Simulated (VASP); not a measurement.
Write the native input for VASP 6.6.1 that does the following.

* Task: single point
* Functional: LDA
* Potentials or basis: VASP PAW LDA potentials, release 64 (Zn, O)
* Cutoff: 520 eV
* k mesh: 12 × 12 × 1
* Occupations: gaussian, width 0.02 eV
* Spin: no spin polarisation
* Dipole correction: yes
* Further INCAR settings: ALGO = Normal; EDIFF = 1e-06; NBANDS = 16; NELMDL = -8

The structure of ZnO lies in POSCAR:

```
ZnO
1.0
    3.1190000000      0.0000000000      0.0000000000
   -1.5595000000      2.7011332344      0.0000000000
    0.0000000000      0.0000000000     28.0000000000
Zn O
1 1
Direct
    0.3333333333      0.6666666667      0.5051071429
    0.6666666667      0.3333333333      0.4948928571
```

One way to write it, as run:

INCAR

```
  ALGO = Normal
  DIPOL = 0.5 0.5 0.500
  EDIFF = 1E-6
  ENCUT = 520
  GGA_COMPAT = False
  IDIPOL = 3
  ISIF = 2
  ISMEAR = 0
  LASPH = True
  LCHARG = False
  LDIPOL = True
  LREAL = False
  LWAVE = False
  NBANDS = 16
  NELM = 120
  NELMDL = -8
  PREC = Accurate
  SIGMA = 0.02
```

KPOINTS

```
k-points
0
Gamma
  12 12 1
```

Potentials or basis: VASP PAW LDA potentials, release 64 (Zn, O).

The run is started by

```console
$ cat potpaw_LDA.64/Zn/POTCAR potpaw_LDA.64/O/POTCAR > POTCAR
$ mpirun -np 1 vasp_std > vasp.out
```

Results of the run:

```yaml
Largest_force: 0.741 eV/Å
Band_gap_on_the_k_mesh: 1.45 eV
```

Run time: 2.4 min on 1 thread of Intel(R) Xeon(R) Processor (Emerald Rapids), with other jobs on the host, peak memory 0.29 GiB.
